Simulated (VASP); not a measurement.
# As (R-3m) in VASP: single point with RPBE

Aim: the single point of As with RPBE.

Everything below comes from runs of VASP 6.6.1. Logs are shortened: lines on timing, memory, paths and dates and some standing lists are left out, and cuts for length are marked.

## Step 1: The cell of the first run

The structure is trigonal, space group R-3m (No. 166). Conventional cell: a = 3.647 Å, b = 3.647 Å, c = 20.776 Å, α = 90.00°, β = 90.00°, γ = 120.00°. As (site symmetry 3m) has 3 As at 2.52 Å within 3.3 Å.

## Step 2: Single point, RPBE, non-collinear spin, zero start, spin-orbit coupling

INCAR

```
ALGO = Normal
EDIFF = 1E-6
ENCUT = 520
GGA = RP
GGA_COMPAT = False
ISIF = 2
ISMEAR = -1
LASPH = True
LCHARG = False
LNONCOLLINEAR = True
LORBIT = 11
LORBMOM = True
LREAL = False
LSORBIT = True
LWAVE = False
MAGMOM = 0 0 0 0 0 0
NBANDS = 22
NELM = 150
PREC = Accurate
SIGMA = 0.1
```

KPOINTS

```
k-points
0
Gamma
  10 10 10
```

POSCAR

```
As
1.0
    1.8236403154      1.0528792270      6.9252809082
   -1.8236403154      1.0528792270      6.9252809082
    0.0000000000     -2.1057584540      6.9252809082
As
2
Direct
    0.7999022461      0.7999022461      0.7999022461
    0.2000977539      0.2000977539      0.2000977539
```

Potentials or basis: VASP PAW PBE potentials, release 64 (As).

The run is started by

```
$ cat potpaw_PBE.64/As/POTCAR > POTCAR
$ mpirun -np 1 vasp_ncl > vasp.out
```

OUTCAR:

```text
EDIFF = 1E-6
   ENCUT = 520
   GGA = RP
   ISIF = 2
   ISMEAR = -1
   LASPH = True
   LNONCOLLINEAR = True
   LORBIT = 11
   LREAL = False
   LSORBIT = True
   NELM = 150
   PREC = Accurate

 ion  position               nearest neighbor table
   1  0.800  0.800  0.800-   2 2.52   2 2.52   2 2.52
   2  0.200  0.200  0.200-   1 2.52   1 2.52   1 2.52

  LATTYP: Found a trigonal (rhomboedric) cell.
 ALAT       =     7.2383516303
 COS(alpha) =     0.8730510798

  Lattice vectors:

 A1 = (   1.8236403154,   1.0528792270,   6.9252809082)
 A2 = (  -1.8236403154,   1.0528792270,   6.9252809082)
 A3 = (   0.0000000000,  -2.1057584540,   6.9252809082)

Analysis of symmetry for initial positions (statically):
=====================================================================
 Subroutine PRICEL returns:
 Original cell was already a primitive cell.

 Routine SETGRP: Setting up the symmetry group for a
 trigonal (rhombohedral) supercell.

 Subroutine GETGRP returns: Found 12 space group operations
 (whereof 12 operations were pure point group operations)
 out of a pool of 12 trial point group operations.

The static configuration has the point symmetry D_3d.

Analysis of symmetry for dynamics (positions and initial velocities):
=====================================================================
 Subroutine PRICEL returns:
 Original cell was already a primitive cell.

 Routine SETGRP: Setting up the symmetry group for a
 trigonal (rhombohedral) supercell.

 Subroutine GETGRP returns: Found 12 space group operations
 (whereof 12 operations were pure point group operations)
 out of a pool of 12 trial point group operations.

The dynamic configuration has the point symmetry D_3d.

Analysis of structural, dynamic, and magnetic symmetry:
=====================================================================
 Subroutine PRICEL returns:
 Original cell was already a primitive cell.

 Routine SETGRP: Setting up the symmetry group for a
 trigonal (rhombohedral) supercell.

 Subroutine GETGRP returns: Found 12 space group operations
 (whereof 12 operations were pure point group operations)
 out of a pool of 12 trial point group operations.

The overall configuration has the point symmetry D_3d.

 Subroutine INISYM returns: Found 12 space group operations
 (whereof 12 operations are pure point group operations),
 and found     1 'primitive' translations

----------------------------------------------------------------------------------------

                                     Primitive cell

  volume of cell :      79.7823

  direct lattice vectors                    reciprocal lattice vectors
     1.823640315  1.052879227  6.925280908     0.274176873  0.158296092  0.048132825
    -1.823640315  1.052879227  6.925280908    -0.274176873  0.158296092  0.048132825
     0.000000000 -2.105758454  6.925280908     0.000000000 -0.316592183  0.048132825

  length of vectors
     7.238351630  7.238351630  7.238351630     0.320230198  0.320230198  0.320230198

  position of ions in fractional coordinates (direct lattice)
     0.799902246  0.799902246  0.799902246
     0.200097754  0.200097754  0.200097754

  ion indices of the primitive-cell ions
   primitive index   ion index
                 1           1
                 2           2

----------------------------------------------------------------------------------------

 KPOINTS: k-points

Automatic generation of k-mesh.
 Grid dimensions read from file:
 generate k-points for:   10   10   10

 Generating k-lattice:

  Cartesian coordinates                     Fractional coordinates (reciprocal lattice)
     0.027417687  0.015829609  0.004813282     0.100000000  0.000000000  0.000000000
    -0.027417687  0.015829609  0.004813282     0.000000000  0.100000000  0.000000000
     0.000000000 -0.031659218  0.004813282     0.000000000  0.000000000  0.100000000
[... 99 lines left out ...]

 number of electron      10.0000000 magnetization       0.0000000      0.0000000     -0.0000000

 Free energy of the ion-electron system (eV)
  ---------------------------------------------------
  ext. energy  EPLUGINS =         0.00000000
  ---------------------------------------------------
  free energy    TOTEN  =        -8.80611150 eV

  energy without entropy =       -8.80605111  energy(sigma->0) =       -8.80608130

 E-fermi :   0.8076     XC(G=0):  -6.5602

 val. band max:        0.0529596555   @ k =   0.5000   0.5000   0.5000
 cond. band min:       1.5872994097   @ k =   0.3000   0.0000   0.0000
 fundamental gap:      1.5343397542
 Fermi energy:         0.8075942476

 k-point     1 :       0.0000    0.0000    0.0000
  band No.  band energies     occupation
      1     -13.2486      1.00000
      2     -13.2486      1.00000
      3      -7.0230      1.00000
      4      -7.0230      1.00000
      5      -0.6216      1.00000
      6      -0.6216      1.00000
[... 589 lines left out ...]
     21       9.6809      0.00000
     22       9.6809      0.00000

 [... further k-points ...]

------------------------ aborting loop because EDIFF is reached ----------------------------------------

  FORCE on cell =-STRESS in cart. coord.  units (eV):
  Direction    XX          YY          ZZ          XY          YZ          ZX
  --------------------------------------------------------------------------------------
  -------------------------------------------------------------------------------------
  Total        0.0636091      0.0636091      0.1191384      0.0000000      0.0000000      0.0000000
  in kB        1.2773893      1.2773893      2.3925212      0.0000000      0.0000000      0.0000000
  external PRESSURE =       1.6490999 kB  Pullay stress =       0.0000000 kB

 VOLUME and BASIS-vectors are now :
 -----------------------------------------------------------------------------
  energy-cutoff  :      520.00
  volume of cell :       79.78
      direct lattice vectors                 reciprocal lattice vectors
     1.823640315  1.052879227  6.925280908     0.274176873  0.158296092  0.048132825
    -1.823640315  1.052879227  6.925280908    -0.274176873  0.158296092  0.048132825
     0.000000000 -2.105758454  6.925280908     0.000000000 -0.316592183  0.048132825

 POSITION                                       TOTAL-FORCE (eV/Angst)
 -----------------------------------------------------------------------------------
      0.00000      0.00000     16.61864         0.000000      0.000000     -0.075263
      0.00000      0.00000      4.15720         0.000000      0.000000      0.075263
 -----------------------------------------------------------------------------------
    total drift:                               -0.000000     -0.000000     -0.000000

  FREE ENERGIE OF THE ION-ELECTRON SYSTEM (eV)
  ---------------------------------------------------
  free  energy   TOTEN  =        -8.8061115008 eV

  energy  without entropy=       -8.8060511061  energy(sigma->0) =       -8.80608130

 orbital moment (x)

 # of ion     p       d       tot
 ----------------------------------------
  1         0.000   0.000   0.000
  2        -0.000   0.000   0.000
 ----------------------------------------
           -0.000   0.000   0.000

 orbital moment (y)

 # of ion     p       d       tot
 ----------------------------------------
  1        -0.000  -0.000  -0.000
  2        -0.000  -0.000  -0.000
 ----------------------------------------
           -0.000  -0.000  -0.000

 orbital moment (z)

 # of ion     p       d       tot
 ----------------------------------------
  1         0.000   0.000   0.000
  2         0.000   0.000   0.000
 ----------------------------------------
            0.000   0.000   0.000

 Spin-Orbit-Coupling matrix elements

 Ion:    1  E_soc:     -0.0246656
 l=   1
     0.0000000    -0.0042211    -0.0038793
    -0.0042211     0.0000000    -0.0042211
    -0.0038793    -0.0042211     0.0000000
 l=   2
     0.0000000    -0.0000006     0.0000000    -0.0000006    -0.0000070
    -0.0000006     0.0000000    -0.0000025     0.0000032    -0.0000006
     0.0000000    -0.0000025     0.0000000    -0.0000025     0.0000000
    -0.0000006     0.0000032    -0.0000025     0.0000000    -0.0000006
    -0.0000070    -0.0000006     0.0000000    -0.0000006     0.0000000
 l=   3
     0.0000000     0.0000000     0.0000000     0.0000000     0.0000000     0.0000000     0.0000000
     0.0000000     0.0000000     0.0000000     0.0000000     0.0000000     0.0000000     0.0000000
     0.0000000     0.0000000     0.0000000     0.0000000     0.0000000     0.0000000     0.0000000
     0.0000000     0.0000000     0.0000000     0.0000000     0.0000000     0.0000000     0.0000000
     0.0000000     0.0000000     0.0000000     0.0000000     0.0000000     0.0000000     0.0000000
     0.0000000     0.0000000     0.0000000     0.0000000     0.0000000     0.0000000     0.0000000
     0.0000000     0.0000000     0.0000000     0.0000000     0.0000000     0.0000000     0.0000000

 Ion:    2  E_soc:     -0.0246656
 l=   1
     0.0000000    -0.0042211    -0.0038793
    -0.0042211     0.0000000    -0.0042211
    -0.0038793    -0.0042211     0.0000000
 l=   2
     0.0000000    -0.0000006     0.0000000    -0.0000006    -0.0000070
    -0.0000006     0.0000000    -0.0000025     0.0000032    -0.0000006
     0.0000000    -0.0000025     0.0000000    -0.0000025     0.0000000
    -0.0000006     0.0000032    -0.0000025     0.0000000    -0.0000006
    -0.0000070    -0.0000006     0.0000000    -0.0000006     0.0000000
 l=   3
     0.0000000     0.0000000     0.0000000     0.0000000     0.0000000     0.0000000     0.0000000
     0.0000000     0.0000000     0.0000000     0.0000000     0.0000000     0.0000000     0.0000000
     0.0000000     0.0000000     0.0000000     0.0000000     0.0000000     0.0000000     0.0000000
     0.0000000     0.0000000     0.0000000     0.0000000     0.0000000     0.0000000     0.0000000
     0.0000000     0.0000000     0.0000000     0.0000000     0.0000000     0.0000000     0.0000000
     0.0000000     0.0000000     0.0000000     0.0000000     0.0000000     0.0000000     0.0000000
     0.0000000     0.0000000     0.0000000     0.0000000     0.0000000     0.0000000     0.0000000

 total charge

# of ion       s       p       d       tot
------------------------------------------
    1        1.291   1.363   0.039   2.693
    2        1.291   1.363   0.039   2.693
--------------------------------------------------
tot          2.582   2.726   0.078   5.386

 magnetization (x)

# of ion       s       p       d       tot
------------------------------------------
    1        0.000   0.000   0.000   0.000
    2        0.000   0.000   0.000   0.000
--------------------------------------------------
tot          0.000   0.000   0.000   0.000

 magnetization (y)

# of ion       s       p       d       tot
------------------------------------------
    1        0.000   0.000   0.000   0.000
    2        0.000   0.000   0.000   0.000
--------------------------------------------------
tot          0.000   0.000   0.000   0.000

 magnetization (z)

# of ion       s       p       d       tot
------------------------------------------
    1        0.000   0.000   0.000   0.000
    2        0.000   0.000   0.000   0.000
--------------------------------------------------
tot          0.000   0.000   0.000   0.000
```

It took 13 min on 1 thread of Intel Xeon 6975P-C (Granite Rapids), shared host; peak memory 1 GiB.

What came out:

```yaml
Free_energy: -8.8061 eV
Pressure: 0.2 GPa
Largest_force: 0.075 eV/Å
Net_moment: 0.00 μB per cell
Valence_electrons_inside_the_program's_atomic_spheres: As 2.69
```

Forces on the atoms (eV/Å):
```
As   0.000  0.000 -0.075
As   0.000  0.000  0.075
```

Stress tensor (GPa, compression positive):
```
0.13 0.00 0.00
0.00 0.13 0.00
0.00 0.00 0.24
```

Moments on the atoms (μB; x, y, z):
```
As  0.00 0.00 0.00
As  0.00 0.00 0.00
```

Caveat: the PAW data sets were made with another functional, which shifts forces and pressure a little.
